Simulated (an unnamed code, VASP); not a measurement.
Given: the input of a run of VASP 6.6.1 on PtSe2.

INCAR

```
AGGAC = 0.0 ; ALDAC = 0.0
ALGO = Normal ; EDIFF = 1E-6
EDIFFG = -0.01 ; ENCUT = 600
GGA = PE ; IBRION = 2
ISIF = 3 ; ISMEAR = -1
LASPH = True ; LCHARG = False
LREAL = False ; LWAVE = False
NELM = 100 ; NSW = 60
PREC = Accurate ; SIGMA = 0.05
```

KPOINTS

```
k-points
0
Gamma
  8 8 5
```

File POSCAR:

```
PtSe2
1.0
    3.7240000000      0.0000000000      0.0000000000
   -1.8620000000      3.2250786037      0.0000000000
    0.0000000000      0.0000000000      5.0620000000
Pt Se
1 2
Direct
    0.0000000000      0.0000000000      0.0000000000
    0.6666666667      0.3333333333      0.7500000000
    0.3333333333      0.6666666667      0.2500000000
```

Potentials or basis: VASP PAW PBE potentials, release 64 (Pt, Se).

Run with:

```bash
$ cat potpaw_PBE.64/Pt/POTCAR potpaw_PBE.64/Se/POTCAR > POTCAR
$ mpirun -np 1 vasp_std > vasp.out
```

Problem. Translate it to the unnamed code. Potentials there: unnamed-code PAW.

Solution. As run (the cutoff follows the program's own potentials):

The input input.yaml:

```yaml
crystal:
  lattice:
    - [3.724, 0.0, 0.0]
    - [-1.862, 3.2250786037, 0.0]
    - [0.0, 0.0, 5.062]
  atoms:
    - { symbol: Pt, position: [0.0, 0.0, 0.0] }
    - { symbol: Se, position: [0.6666666667, 0.3333333333, 0.75] }
    - { symbol: Se, position: [0.3333333333, 0.6666666667, 0.25] }
hamiltonian:
  xc: { exchange: pbe, correlation: none }
  pseudopotentials: { kind: paw }
kpoints:
  mp_grid: { grid: [8, 8, 5] }
scf:
  occupations: { method: fermi_dirac, width: 0.05 }
output:
  forces: true
  stress: true
relax:
  f_tol: 0.01
  max_steps: 40
  cell: { stress_tol: 0.05 }
```

Potentials or basis: unnamed-code PAW.

Launch:

```sh
$ dft run input.yaml --threads 2 --pin off --max-ram 5120MiB --backend cpu --events-out ev --progress --plain --runs-dir out
```

Both were run:

|  | VASP | unnamed code | unnamed code less VASP |
| --- | --- | --- | --- |
| relaxed volume (Å³/atom) | 33.64 | 37.12 | +3.483 |
| relaxed cell length with the largest relative difference (Å) | 7.566 | 8.357 | +0.7910 |

VASP's potentials were made for PBE, not for PBE exchange alone. One of these differences is far larger than is usual between the two programs; its cause wasn't traced. VASP's potentials hold 22 valence electrons a cell and the unnamed code's 50, so a difference there can come from the potentials and not from the codes.

Neither program's run includes spin-orbit coupling. Noted on VASP's run: the volume moved by over 15 %. Noted on the unnamed code's run: the volume moved by over 15 %; odd divisions of the mesh miss points on the zone boundary, where band edges often lie, so the gap on the mesh can be too wide; the plane-wave basis is chosen anew once the cell has moved, so the energies of steps on either side of that aren't comparable.

Cost of the runs:

|  | VASP | unnamed code |
| --- | --- | --- |
| wall time | not given | 68 s |
| run on | 1 core | 2 threads |
| processor | Intel Xeon Platinum 8259CL (Skylake/Cascade Lake) | Arm Neoverse V1 |
| launch command | `mpirun -np 1 vasp_std > vasp.out` | `dft run input.yaml --threads 2 --pin off --max-ram 5120MiB --backend cpu --events-out ev --progress --plain --runs-dir out` |

Each run was timed once on a shared host, so it is rough. The unnamed code's time covers its whole relaxation, of 26 steps. The unnamed code was a development build. These times show the scale of the cost.
